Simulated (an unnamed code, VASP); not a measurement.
CaF2: VASP beside the unnamed code

Contents of INCAR:

```
PREC = Accurate ; ENCUT = 600
EDIFF = 1E-6 ; ISMEAR = 0
SIGMA = 0.01 ; LREAL = F
LASPH = T ; NELM = 120
ALGO = Normal ; ISIF = 2
LWAVE = F ; LCHARG = F
GGA = B5 ; ALDAX = 1.0
AGGAX = 1.0 ; AGGAC = 1.0
ALDAC = 0.0 ; NBANDS = 19
GGA_COMPAT = F
```

Contents of KPOINTS:

```
regular mesh
0
Gamma
  2 2 4
```

POSCAR

```
CaF2
1.0
    3.7495730000      0.0000000000      0.0000000000
    0.0000000000      3.7495730000      0.0000000000
    0.0000000000      0.0000000000      3.0228940000
Ca F
1 2
Direct
    0.0000000000      0.0000000000      0.5000000000
    0.0000000000      0.5000000000      0.0000000000
    0.5000000000      0.0000000000      0.0000000000
```

Input for the unnamed code:

```yaml
crystal:
  lattice:
    - [3.749573, 0.0, 0.0]
    - [0.0, 3.749573, 0.0]
    - [0.0, 0.0, 3.022894]
  atoms:
    - { symbol: Ca, position: [0.0, 0.0, 0.5] }
    - { symbol: F, position: [0.0, 0.5, 0.0] }
    - { symbol: F, position: [0.5, 0.0, 0.0] }
basis: {}
kpoints:
  mp_grid: { grid: [2, 2, 4] }
hamiltonian:
  xc: blyp
scf:
  occupations: { method: fixed }
  max_iter: 100
output:
  forces: true
  stress: true
  eigenvalues: true
```

Alike in both runs: task single point; functional BLYP; k mesh 2 × 2 × 4; no spin polarisation.

|  | VASP | unnamed code |
| --- | --- | --- |
| version | VASP 6.6.1 | unnamed code |
| potentials or method | VASP PAW PBE potentials, release 64 (Ca_sv, F) | scalar-relativistic, plane waves, PAW |
| plane-wave cutoff (eV) | 600 | 420 |
| occupations | gaussian, width 0.01 eV | fixed |
| valence electrons in the cell | 24 | 24 |

The unnamed code gave:

* gap on the k mesh at the Fermi level (eV): 5.21
* least direct gap on the mesh (eV): 5.81
* pressure (GPa): 1.6
* traceless stress, the component that is largest in VASP (GPa): 0.16

Estimate VASP's values.

gap on the k mesh at the Fermi level (eV): 5.20; least direct gap on the mesh (eV): 5.79; pressure (GPa): 1.7; traceless stress, the component that is largest in VASP (GPa): 0.32.

VASP's potentials were made for PBE, not for BLYP.

The k mesh is coarse, so the values compare programs but aren't converged.

How long it took:

- unnamed code: 1.6 s of wall time on 1 thread (processor not recorded), started by `dft run input.yaml --threads 1 --pin off --max-ram 1331MiB --backend cpu --events-out ev --progress --plain --runs-dir out`.

Each run was timed once on a shared host, so it is rough. A time includes anything else that the run computed. The unnamed code was a development build. These times show the scale of the cost.
